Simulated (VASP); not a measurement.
Hg:

```
CELL_PARAMETERS angstrom
3.19548 0.00000 0.00000
-1.59774 2.76737 0.00000
0.00000 0.00000 10.43645
ATOMIC_POSITIONS crystal
Hg 0.00000 0.00000 0.00000
Hg 0.00000 0.00000 0.50000
Hg 0.33333 0.66667 0.25000
Hg 0.66667 0.33333 0.75000
```

* Program: VASP 6.6.1
* Task: relaxation of cell and atoms
* Functional: BLYP
* Potentials or basis: VASP PAW PBE potentials, release 64 (Hg_sv_GW)
* Cutoff: 550 eV
* k mesh: 11 × 11 × 3
* Occupations: fermi-dirac, width 0.1 eV
* Spin: no spin polarisation

At the start: pressure 12.4 GPa; volume 23.07 Å³/atom.

Q: Where does the relaxation end?

A: Over 12 steps the energy falls by 270.7 meV/atom and the volume is 33.11 Å³/atom (+43.5 %); space group P6_3/mmc (No. 194, to 0.1 Å) before and after.

Step by step:
```
step  energy change (eV)  largest force (eV/Å)  pressure (GPa)  volume (Å³)
   1              0.0000                0.0000           12.35        92.29
   2             -1.0002                0.0000            2.08       118.15
   3             -1.0674                0.0000            0.72       126.01
   4             -1.0590                0.0000           -0.62       142.77
   5             -1.0805                0.0000           -0.16       134.35
   6             -1.0813                0.0000            0.02       132.11
   7             -1.0813                0.0000           -0.06       133.01
   8             -1.0817                0.0000           -0.06       133.03
   9             -1.0825                0.0000           -0.07       133.07
  10             -1.0826                0.0000           -0.07       133.14
  11             -1.0828                0.0000           -0.07       133.11
  12             -1.0829                0.0000           -0.01       132.46
```

Final structure:
```cif
data_structure
_symmetry_space_group_name_H-M 'P 1'
_symmetry_Int_Tables_number 1
_cell_length_a 3.6258
_cell_length_b 3.6258
_cell_length_c 11.6344
_cell_angle_alpha 90.000
_cell_angle_beta 90.000
_cell_angle_gamma 120.000
_cell_volume 132.46
loop_
_atom_site_label
_atom_site_type_symbol
_atom_site_fract_x
_atom_site_fract_y
_atom_site_fract_z
_atom_site_occupancy
Hg1 Hg 0.00000 0.00000 0.00000 1
Hg2 Hg 0.00000 0.00000 0.50000 1
Hg3 Hg 0.33333 0.66667 0.25000 1
Hg4 Hg 0.66667 0.33333 0.75000 1
```

Caveat: the volume moved by over 15 % at a fixed basis, so the end points are rough; the PAW data sets were made with another functional, which shifts forces and pressure a little.

The BLYP cell relaxation behind this (4 atoms in its input) took 18 min on one MPI rank of Intel Xeon Platinum 8488C (Sapphire Rapids). The command was `mpirun -np 1 vasp_std > vasp.out`. The host was shared with other jobs, which can slow a run.
